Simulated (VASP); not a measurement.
Al2Cu: single point with PBE

The system is Al2Cu.

```
Al Cu
1.0
    -3.02615    3.02615    2.56335
     3.02615   -3.02615    2.56335
     3.02615    3.02615   -2.56335
Al Cu
4 2
Cartesian
  3.9868 0.9606 0.0000
  2.0655 0.9606 2.5633
  -0.9606 2.0655 2.5633
  0.9606 2.0655 0.0000
  0.0000 0.0000 3.8450
  0.0000 0.0000 1.2817
```

```yaml
Program: VASP 6.6.1
Task: single point
Functional: PBE
Potentials_or_basis: VASP PAW PBE potentials, release 64 (Al, Cu)
Cutoff: 520 eV
k_mesh: 10 × 10 × 10
Occupations: gaussian, width 0.15 eV
Spin: no spin polarisation
```

| Quantity | Value |
| --- | --- |
| Pressure | -4.0 GPa |
| Largest force | 0.133 eV/Å |
| Band gap on the k mesh | zero (bands 17 and 18 overlap by 3.74 eV) |

Forces on the atoms (eV/Å):
```
Al   0.094  0.094  0.000
Al  -0.094  0.094  0.000
Al  -0.094 -0.094  0.000
Al   0.094 -0.094  0.000
Cu   0.000  0.000  0.000
Cu   0.000  0.000  0.000
```

Stress tensor (GPa, compression positive):
```
-2.39  0.00  0.00
 0.00 -2.39  0.00
 0.00  0.00 -7.15
```

Levels at points of the mesh, in eV from the Fermi level:
```csv
k point,band 13,band 14,band 15,band 16,band 17,band 18,band 19,band 20,band 21,band 22
"(0.00, 0.00, 0.00)",-2.52,-1.60,-1.50,-1.18,-1.18,-0.98,-0.40,0.15,1.02,1.02
"(0.50, 0.00, 0.00)",-2.89,-2.89,-2.46,-2.46,0.40,0.40,3.58,3.58,4.26,4.26
"(0.50, 0.50, 0.00)",-3.07,-2.77,-1.41,-1.03,-0.91,-0.78,1.07,1.54,4.73,4.74
"(0.50, 0.50, 0.50)",-3.18,-3.18,-3.11,-1.93,2.30,2.95,2.95,3.39,3.56,4.26
```

Wall time 8.5 min on 1 thread of Intel(R) Xeon(R) 6975P-C (Granite Rapids), with other jobs on the host, peak memory 0.37 GiB.

Caveat: the cell stands under tension.
